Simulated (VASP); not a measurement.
Set up this calculation in VASP 6.6.1, as the native input.

```yaml
Task: relaxation of cell and atoms
Functional: PBE
Potentials_or_basis: VASP PAW PBE potentials, release 64 (Al, H_h, Cl)
Cutoff: 1230 eV
k_mesh: 6 × 4 × 4
Occupations: gaussian, width 0.1 eV
Spin: no spin polarisation
Dipole_correction: no
Further_INCAR_settings: ALGO = Normal; EDIFF = 1e-07; IBRION = 2; EDIFFG = -0.04; NSW = 90; ISIF = 3
```

The structure of Al2HCl lies in POSCAR:

```
Al2HCl
1.0
    2.9182018300      0.0000000000      0.0000000000
    0.0000000000      4.5232128300      0.0000000000
    0.0000000000      0.0000000000      5.0544738300
Al H Cl
4 2 2
Direct
    0.0000000000      0.7500000000      0.7500000000
    0.5000000000      0.7500000000      0.2500000000
    0.0000000000      0.2500000000      0.7500000000
    0.5000000000      0.2500000000      0.2500000000
    0.5000000000      0.5000000000      0.9166666700
    0.0000000000      0.0000000000      0.0833333300
    0.0000000000      0.5000000000      0.4166666700
    0.5000000000      0.0000000000      0.5833333300
```

One way to write it, as run:

INCAR

```
ALGO     = Normal         # electronic algorithm
EDIFF    = 1E-7           # SCF threshold, eV
EDIFFG   = -0.04          # ionic threshold
ENCUT    = 1230           # plane-wave cutoff, eV
GGA      = PE             # functional
GGA_COMPAT= F            
IBRION   = 2              # ionic algorithm
ISIF     = 3              # what is computed and relaxed
ISMEAR   = 0              # smearing method
LASPH    = T              # aspherical terms in the spheres
LCHARG   = F              # write CHGCAR
LREAL    = F              # projectors in reciprocal space
LWAVE    = F              # write WAVECAR
NELM     = 120            # most SCF steps
NELMIN   = 4            
NSW      = 90             # ionic steps
PREC     = Accurate       # precision mode
SIGMA    = 0.1            # smearing width, eV
```

KPOINTS

```
k-points
0
Gamma
  6 4 4
```

Potentials or basis: VASP PAW PBE potentials, release 64 (Al, H_h, Cl).

Command:

```console
$ cat potpaw_PBE.64/Al/POTCAR potpaw_PBE.64/H_h/POTCAR potpaw_PBE.64/Cl/POTCAR > POTCAR
$ mpirun -np 1 vasp_std > vasp.out
```

It gave:

```yaml
Relaxed_volume: 18.44 Å³/atom
Relaxed_cell: a = 3.447 Å, b = 5.318 Å, c = 8.050 Å, α = 90.00°, β = 90.00°, γ = 90.00°
Space_group_after_relaxing_to_0.1_Å: Pmmn (No. 59)
Energy_gained_by_relaxing: 2818.1 meV/atom
Ionic_steps: 83
Pressure_after_relaxing: 0.0 GPa
Largest_force_after_relaxing: 0.033 eV/Å
Band_gap_on_the_k_mesh: zero (bands 14 and 15 overlap by 2.70 eV)
```

Caveat: the volume moved by over 15 % at a fixed basis, so the end points are rough.

Wall time 70 min on 1 thread of Intel(R) Xeon(R) 6975P-C (Granite Rapids), on a shared host, peak memory 0.47 GiB.
